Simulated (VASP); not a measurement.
Set up this calculation in VASP 6.6.1, as the native input.

| Property | Result |
| --- | --- |
| Task | single point |
| Functional | PBE |
| Potentials or basis | VASP PAW PBE potentials, release 64 (Sc_sv) |
| Cutoff | 520 eV |
| k mesh | 6 × 6 × 6 |
| Occupations | gaussian, width 0.1 eV |
| Spin | no spin polarisation |
| Dipole correction | no |
| Further INCAR settings | ALGO = Fast; EDIFF = 1e-06; NBANDS = 42 |

The structure of Sc lies in POSCAR:

```
Sc
1.0
    5.5694696966      3.2155348285      1.4571151958
   -5.5694696966      3.2155348285      1.4571151958
    0.0000000000     -6.4310696571      1.4571151958
Sc
6
Direct
    0.5845000000      0.3510000000      0.2465000000
    0.2465000000      0.5845000000      0.3510000000
    0.3510000000      0.2465000000      0.5845000000
    0.4155000000      0.6490000000      0.7535000000
    0.7535000000      0.4155000000      0.6490000000
    0.6490000000      0.7535000000      0.4155000000
```

One way to write it, as run:

INCAR

```
SYSTEM = Sc
PREC     = Accurate       ! precision mode
ENCUT    = 520            ! plane-wave cutoff, eV
EDIFF    = 1E-6           ! SCF threshold, eV
ISMEAR   = 0              ! smearing method
SIGMA    = 0.1            ! smearing width, eV
LREAL    = .FALSE.        ! projectors in reciprocal space
LASPH    = .TRUE.         ! aspherical terms in the spheres
NELM     = 80             ! most SCF steps
ALGO     = Fast           ! electronic algorithm
ISIF     = 2              ! what is computed and relaxed
LWAVE    = .FALSE.        ! write WAVECAR
LCHARG   = .FALSE.        ! write CHGCAR
GGA      = PE             ! functional
NBANDS   = 42             ! bands
```

KPOINTS

```
regular mesh
0
G
  6 6 6
  0 0 0
```

Potentials or basis: VASP PAW PBE potentials, release 64 (Sc_sv).

Run with:

```console
$ cat potpaw_PBE.64/Sc_sv/POTCAR > POTCAR
$ mpirun -np 1 vasp_std > vasp.out
```

Results of the run:

```json
{
  "Pressure": "4.4 GPa",
  "Largest force": "4.249 eV/Å",
  "Band gap on the k mesh": "zero (bands 33 and 34 overlap by 0.23 eV)"
}
```

Caveat: the stress differs along the axes, from -3 to 8 GPa; forces of over 1 eV/Å act on the atoms, so gaps and moduli don't describe the material at rest.

Wall time 4.2 min on 1 thread of Intel(R) Xeon(R) 6975P-C (Granite Rapids) (shared host), peak memory 0.43 GiB.
